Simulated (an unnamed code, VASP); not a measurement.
Two plane-wave programs on CoH3

```xyz
8
Lattice="4.3220 0.0000 0.0000 -2.1610 3.7430 0.0000 0.0000 0.0000 2.5158" Properties=species:S:1:pos:R:3 pbc="T T T"
Co    0.0000    2.4953    1.8868
Co    2.1610    1.2477    0.6289
H     0.0000    1.4078    0.6289
H     0.9418    3.0391    0.6289
H    -0.9418    3.0391    0.6289
H     2.1610    2.3352    1.8868
H     1.2192    0.7039    1.8868
H     3.1029    0.7039    1.8868
```

Change from the starting cell: species swapped into the Y3Er type (P6_3/mmc, No. 194).

Alike in both runs: functional PBE; k mesh 12 × 12 × 12; occupations gaussian, width 0.1 eV; no spin polarisation.

The unnamed code relaxed the structure, and its values are those at the end. VASP's run is a single point on that final structure, the one shown.

```csv
,VASP,unnamed code
version,VASP 6.6.1,unnamed code
potentials or method,"VASP PAW PBE potentials, release 64 (Co_sv, H)","scalar-relativistic, plane waves, PAW"
plane-wave cutoff (eV),690,420
valence electrons in the cell,40,40
```

VASP gave:

| Property | Result |
| --- | --- |
| gap on the k mesh at the Fermi level (eV) | none |
| pressure (GPa) | -0.8 |

Task: Which values does the unnamed code return?

Result: gap on the k mesh at the Fermi level (eV): none; pressure (GPa): 0.0.

A gap of «none» marks a metal or a gap that the smearing closes.

Run times:

- unnamed code: 40 s of wall time on 1 thread of an Intel Xeon Platinum 8488C (Sapphire Rapids), started by `dft run input.yaml --threads 1 --pin off --max-ram 2560MiB --backend cpu --events-out ev --progress --plain --runs-dir out`.

Each time is that of a single run on a host shared with other jobs, which can slow it. The unnamed code's time covers its whole relaxation, of 6 steps. The unnamed code was a development build. These times show the scale of the cost.
